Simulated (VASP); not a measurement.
# Ru (P6_3/mmc) in VASP: relaxation of cell and atoms with PBE

Aim: the relaxation of cell and atoms of Ru with PBE.

All numbers are computed with VASP 6.6.1; they aren't measurements. Logs are shortened: lines on timing, memory, paths and dates and some standing lists are left out, and cuts for length are marked.

## 1. The cell of the first run

The structure is hexagonal, space group P6_3/mmc (No. 194). Conventional cell: a = 2.708 Å, b = 2.708 Å, c = 4.268 Å, α = 90.00°, β = 90.00°, γ = 120.00°. Ru (site symmetry -6m2) has 12 Ru at 2.65 to 2.71 Å within 3.5 Å.

## 2. Relaxation of cell and atoms, PBE

File INCAR:

```
PREC = Accurate
ENCUT = 500
EDIFF = 1E-7
ISMEAR = 1
SIGMA = 0.1
LREAL = F
LASPH = T
NELM = 120
ALGO = Normal
ISIF = 3
LWAVE = F
LCHARG = F
GGA = PE
IBRION = 2
NSW = 80
EDIFFG = -0.005
GGA_COMPAT = F
NELMIN = 4
```

File KPOINTS:

```
Automatic mesh
0
Gamma
  16 16 9
```

File POSCAR:

```
Ru
1.0
    2.7078263000      0.0000000000      0.0000000000
   -1.3539132000      2.3450464000      0.0000000000
    0.0000000000      0.0000000000      4.2681018000
Ru
2
Direct
    0.3333333300      0.6666666700      0.2500000000
    0.6666666700      0.3333333300      0.7500000000
```

Potentials or basis: VASP PAW PBE potentials, release 64 (Ru_pv).

Launch:

```console
cat potpaw_PBE.64/Ru_pv/POTCAR > POTCAR
mpirun -np 1 vasp_std > vasp.out
```

OUTCAR:

```text
PREC = Accurate
   ENCUT = 500
   EDIFF = 1E-7
   ISMEAR = 1
   LREAL = F
   LASPH = T
   NELM = 120
   ISIF = 3
   GGA = PE
   IBRION = 2
   NSW = 80
   EDIFFG = -0.005
   NELMIN = 4

 ion  position               nearest neighbor table
   1  0.333  0.667  0.250-   2 2.65   2 2.65   2 2.65   2 2.65   2 2.65   2 2.65
   2  0.667  0.333  0.750-   1 2.65   1 2.65   1 2.65   1 2.65   1 2.65   1 2.65

  LATTYP: Found a hexagonal cell.
 ALAT       =     2.7078263000
 C/A-ratio  =     1.5762095966

  Lattice vectors:

 A1 = (   2.7078263000,   0.0000000000,   0.0000000000)
 A2 = (  -1.3539132000,   2.3450464000,   0.0000000000)
 A3 = (   0.0000000000,   0.0000000000,   4.2681018000)

Analysis of symmetry for initial positions (statically):
=====================================================================
 Subroutine PRICEL returns:
 Original cell was already a primitive cell.

 Routine SETGRP: Setting up the symmetry group for a
 hexagonal supercell.

 Subroutine GETGRP returns: Found 24 space group operations
 (whereof 12 operations were pure point group operations)
 out of a pool of 24 trial point group operations.

The static configuration has the point symmetry D_3d.
 The point group associated with its full space group is D_6h.

Analysis of symmetry for dynamics (positions and initial velocities):
=====================================================================
 Subroutine PRICEL returns:
 Original cell was already a primitive cell.

 Routine SETGRP: Setting up the symmetry group for a
 hexagonal supercell.

 Subroutine GETGRP returns: Found 24 space group operations
 (whereof 12 operations were pure point group operations)
 out of a pool of 24 trial point group operations.

The dynamic configuration has the point symmetry D_3d.
 The point group associated with its full space group is D_6h.

 Subroutine INISYM returns: Found 24 space group operations
 (whereof 12 operations are pure point group operations),
 and found     1 'primitive' translations

----------------------------------------------------------------------------------------

                                     Primitive cell

  volume of cell :      27.1024

  direct lattice vectors                    reciprocal lattice vectors
     2.707826300  0.000000000  0.000000000     0.369299907  0.213215405  0.000000000
    -1.353913200  2.345046400  0.000000000     0.000000000  0.426430795  0.000000000
     0.000000000  0.000000000  4.268101800     0.000000000  0.000000000  0.234296192

  length of vectors
     2.707826300  2.707826355  4.268101800     0.426430803  0.426430795  0.234296192

  position of ions in fractional coordinates (direct lattice)
     0.333333330  0.666666670  0.250000000
     0.666666670  0.333333330  0.750000000

  ion indices of the primitive-cell ions
   primitive index   ion index
                 1           1
                 2           2

----------------------------------------------------------------------------------------

 KPOINTS: Automatic mesh

Automatic generation of k-mesh.
 Grid dimensions read from file:
 generate k-points for:   16   16    9

 Generating k-lattice:

  Cartesian coordinates                     Fractional coordinates (reciprocal lattice)
     0.023081244  0.013325963  0.000000000     0.062500000  0.000000000  0.000000000
     0.000000000  0.026651925  0.000000000     0.000000000  0.062500000  0.000000000
     0.000000000  0.000000000  0.026032910     0.000000000  0.000000000  0.111111111

  Length of vectors
     0.026651925  0.026651925  0.026032910

  Shift w.r.t. Gamma in fractional coordinates (k-lattice)
     0.000000000  0.000000000  0.000000000

 Subroutine IBZKPT returns following result:
 ===========================================

 Found    150 irreducible k-points:

 Following reciprocal coordinates:
            Coordinates               Weight
  0.000000  0.000000  0.000000      1.000000
  0.062500  0.000000  0.000000      6.000000
  0.125000  0.000000  0.000000      6.000000
  0.187500  0.000000  0.000000      6.000000
  0.250000  0.000000  0.000000      6.000000
  0.312500  0.000000  0.000000      6.000000
[... 16 lines left out ...]
  0.187500  0.187500  0.000000      6.000000
  0.250000  0.187500  0.000000     12.000000
 [... further k-points ...]
   k-points           NKPTS =    150   k-points in BZ     NKDIM =    150   number of bands    NBANDS=     18
   number of dos      NEDOS =    301   number of ions     NIONS =      2
   total plane-waves  NPLWV =  12800
   dimension x,y,z NGX =    20 NGY =   20 NGZ =   32
   dimension x,y,z NGXF=    40 NGYF=   40 NGZF=   64
   ions per type =               2
   NGX,Y,Z   is equivalent  to a cutoff of  12.28, 12.28, 12.46 a.u.
   NGXF,Y,Z  is equivalent  to a cutoff of  24.56, 24.56, 24.93 a.u.
 SYSTEM =  unknown system
   PREC   = accura    normal or accurate (medium, high low for compatibility)
   ISTART =      0    job   : 0-new  1-cont  2-samecut
   ICHARG =      2    charge: 1-file 2-atom 10-const
   ISPIN  =      1    spin polarized calculation?
   LNONCOLLINEAR =      F non collinear calculations
   LSORBIT =      F    spin-orbit coupling
   LASPH  =      T    aspherical Exc in radial PAW
   ENCUT  =  500.0 eV  36.75 Ry    6.06 a.u.   4.94  4.94  7.78*2*pi/ulx,y,z
   NELM   =    120;   NELMIN=  4; NELMDL= -5     # of ELM steps
   EDIFF  = 0.1E-06   stopping-criterion for ELM
   LREAL  =      F    real-space projection
   EDIFFG = -.5E-02   stopping-criterion for IOM
   NSW    =     80    number of steps for IOM
   IBRION =      2    ionic relax: 0-MD 1-quasi-New 2-CG
   NFREE  =      1    steps in history (QN), initial steepest desc. (CG)
   ISIF   =      3    stress and relaxation
   ISYM   =      2    0-nonsym 1-usesym 2-fastsym
   POTIM  = 0.5000    time-step for ionic-motion
   TEBEG  =    0.0;   TEEND  =   0.0 temperature during run
   PSTRESS=    0.0 pullay stress
   NELECT =      28.0000    total number of electrons
   NUPDOWN=      -1.0000    fix difference up-down
   EMIN   =  10.00;   EMAX   =-10.00  energy-range for DOS
   EFERMI =   0.00;   METHOD = LEGACY
   ISMEAR =     1;   SIGMA  =   0.10  broadening in eV -4-tet -1-fermi 0-gaus
   EFERMI_NEDOS =   21; number of points for ismear=-14 and -15
   IALGO  =     38    algorithm
   IMIX   =      4    mixing-type and parameters
     AMIX     =   0.40;   BMIX     =  1.00
     AMIX_MAG =   1.60;   BMIX_MAG =  1.00
  volume/ion in A,a.u.               =      13.55        91.45
  Fermi-wavevector in a.u.,A,eV,Ry     =   1.654977  3.127452 37.265640  2.738947
  Thomas-Fermi vector in A             =   2.743152
   LORBIT       =      0    0 simple, 1 ext, 2 COOP (PROOUT), +10 PAW based schemes
   GGA     = PE    functional components
   LHFCALC =     F    Hartree Fock is set to
   AEXX    =    0.0000 exact exchange contribution
   IVDW    =     0    specifies the selected vdW correction
   LEPSILON=     F    determine dielectric tensor
   LRPA    =     F    only Hartree local field effects (RPA)
 conjugate gradient relaxation of ions
 non-spin polarized calculation
 Methfessel and Paxton  Order N= 1 SIGMA  =   0.10
  energy-cutoff  :      500.00
  volume of cell :       27.10
 maximum number of plane-waves:       704
 NGX is ok and might be reduce to    20

--------------------------------------- Ionic step        1  -------------------------------------------

 number of electron      28.0000006 magnetization

 Free energy of the ion-electron system (eV)
  ---------------------------------------------------
  ext. energy  EPLUGINS =         0.00000000
  ---------------------------------------------------
  free energy    TOTEN  =       -18.46522391 eV

  energy without entropy =      -18.46596961  energy(sigma->0) =      -18.46547248

------------------------ aborting loop because EDIFF is reached ----------------------------------------

  FORCE on cell =-STRESS in cart. coord.  units (eV):
  Direction    XX          YY          ZZ          XY          YZ          ZX
  --------------------------------------------------------------------------------------
  -------------------------------------------------------------------------------------
  Total        0.8519955      0.8519955      0.8161368     -0.0000000     -0.0000000      0.0000000
  in kB       50.3663969     50.3663984     48.2465814     -0.0000011     -0.0000000      0.0000000
  external PRESSURE =      49.6597923 kB  Pullay stress =       0.0000000 kB
[... 165 lines left out ...]
  energy  without entropy=      -18.4723925612  energy(sigma->0) =      -18.47185053

--------------------------------------- Ionic step        6  -------------------------------------------

 number of electron      28.0000011 magnetization

 Free energy of the ion-electron system (eV)
  ---------------------------------------------------
  ext. energy  EPLUGINS =         0.00000000
  ---------------------------------------------------
  free energy    TOTEN  =       -18.47158967 eV

  energy without entropy =      -18.47239432  energy(sigma->0) =      -18.47185788

 E-fermi :  12.6115     XC(G=0): -14.0378

 val. band max:       12.5991897299   @ k =   0.1250   0.0625   0.3333
 cond. band min:      12.6140027913   @ k =   0.4375   0.0625   0.3333
 fundamental gap:      0.0148130614
 Fermi energy:        12.6115069488

 k-point     1 :       0.0000    0.0000    0.0000
  band No.  band energies     occupation
      1     -31.0122      2.00000
      2     -30.1213      2.00000
      3     -30.1213      2.00000
      4     -29.9538      2.00000
      5     -29.9538      2.00000
      6     -29.9068      2.00000
[... 10 lines left out ...]
     17      13.7523     -0.00000
     18      13.9365     -0.00000
[... 466 lines left out ...]
      2     -30.6349      2.00000
      3     -30.5658      2.00000
      4     -30.3270      2.00000
      5     -30.1532      2.00000
      6     -30.1272      2.00000
[... 10 lines left out ...]
     17      15.0845      0.00000
     18      22.7196      0.00000

 [... further k-points ...]

------------------------ aborting loop because EDIFF is reached ----------------------------------------

  FORCE on cell =-STRESS in cart. coord.  units (eV):
  Direction    XX          YY          ZZ          XY          YZ          ZX
  --------------------------------------------------------------------------------------
  -------------------------------------------------------------------------------------
  Total        0.0039462      0.0039462      0.0018180     -0.0000000      0.0000000     -0.0000000
  in kB        0.2297528      0.2297528      0.1058454     -0.0000000      0.0000000     -0.0000000
  external PRESSURE =       0.1884503 kB  Pullay stress =       0.0000000 kB
[... 17 lines left out ...]
  FREE ENERGIE OF THE ION-ELECTRON SYSTEM (eV)
  ---------------------------------------------------
  free  energy   TOTEN  =       -18.4715896680 eV

  energy  without entropy=      -18.4723943167  energy(sigma->0) =      -18.47185788

 reached required accuracy - stopping structural energy minimisation
```

Run time: 3.2 min. Hardware: 1 thread of Intel Xeon (Emerald Rapids), shared host; peak memory 0.19 GiB.

Results:

```yaml
Free_energy: -18.4716 eV
Relaxed_volume: 13.76 Å³/atom
Relaxed_cell: a = 2.723 Å, b = 2.723 Å, c = 4.287 Å, α = 90.00°, β = 90.00°, γ = 120.00°
Space_group_after_relaxing_to_0.1_Å: P6_3/mmc (No. 194)
Energy_gained_by_relaxing: 3.2 meV/atom
Ionic_steps: 6
Pressure_after_relaxing: 0.0 GPa
Band_gap_on_the_k_mesh: zero (bands 14 and 15 overlap by 3.08 eV)
```

The path:
| step | energy change (eV) | largest force (eV/Å) | pressure (GPa) | volume (Å³) |
| --- | --- | --- | --- | --- |
| 1 | 0.0000 | 0.0000 | 4.97 | 27.10 |
| 2 | 0.0458 | 0.0000 | -12.63 | 28.78 |
| 3 | -0.0063 | 0.0000 | -0.09 | 27.53 |
| 4 | -0.0063 | 0.0000 | 0.01 | 27.52 |
| 5 | -0.0064 | 0.0000 | 0.00 | 27.52 |
| 6 | -0.0064 | 0.0000 | 0.02 | 27.52 |

Final structure:
```
CELL_PARAMETERS angstrom
2.72259 0.00000 0.00000
-1.36130 2.35784 0.00000
0.00000 0.00000 4.28674
ATOMIC_POSITIONS crystal
Ru 0.33333 0.66667 0.25000
Ru 0.66667 0.33333 0.75000
```

Levels at points of the mesh, in eV from the Fermi level:
```tsv
k point	band 10	band 11	band 12	band 13	band 14	band 15	band 16	band 17	band 18
(0.00, 0.00, 0.00)	-2.57	-2.34	-1.89	-1.89	-1.42	-1.42	1.14	1.14	1.32
(0.50, 0.00, 0.00)	-3.00	-2.02	-1.80	-1.48	1.34	1.76	1.87	3.96	6.00
```
